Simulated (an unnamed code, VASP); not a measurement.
Two plane-wave programs on ScAlSbP3

```
CELL_PARAMETERS angstrom
4.85952 0.00000 0.00000
0.00000 3.52962 4.22384
0.00000 -3.52962 4.22384
ATOMIC_POSITIONS crystal
Sc 0.00000 0.24926 0.24926
Al 0.00000 0.80604 0.80604
Sb 0.50000 0.96023 0.96023
P 0.00000 0.53976 0.53976
P 0.50000 0.06884 0.39105
P 0.50000 0.39105 0.06884
```

Alike in both runs: functional PBE; k mesh 4 × 4 × 4; occupations gaussian, width 0.1 eV; no spin polarisation.

The unnamed code relaxed the structure, and its values are those at the end. VASP's run is a single point on that final structure, the one shown.

```csv
,VASP,unnamed code
version,VASP 6.6.1,unnamed code
potentials or method,"VASP PAW PBE potentials, release 64 (Sc_sv, Al, Sb, P)","scalar-relativistic, plane waves, PAW"
plane-wave cutoff (eV),520,420
valence electrons in the cell,34,44
```

The unnamed code gave:

- gap on the k mesh at the Fermi level (eV): none
- pressure (GPa): 0.0
- rms of the force components (eV/Å): 0.007

Question: Estimate VASP's values.

Answer: gap on the k mesh at the Fermi level (eV): none; pressure (GPa): 0.1; rms of the force components (eV/Å): 0.015.

A gap of «none» marks a metal or a gap that the smearing closes. VASP's potentials hold 34 valence electrons a cell and the unnamed code's 44, so a difference there can come from the potentials and not from the codes.

Neither program's run includes spin-orbit coupling.

Time and hardware:

- unnamed code: 98 s of wall time on 1 thread of an Intel Xeon 6975P-C (Granite Rapids), started by `dft run input.yaml --threads 1 --pin off --max-ram 2560MiB --backend cpu --events-out ev --progress --plain --runs-dir out`.

Each time is that of a single run on a host shared with other jobs, which can slow it. The unnamed code's time covers its whole relaxation, of 19 steps. The unnamed code was a development build. These times show the scale of the cost.
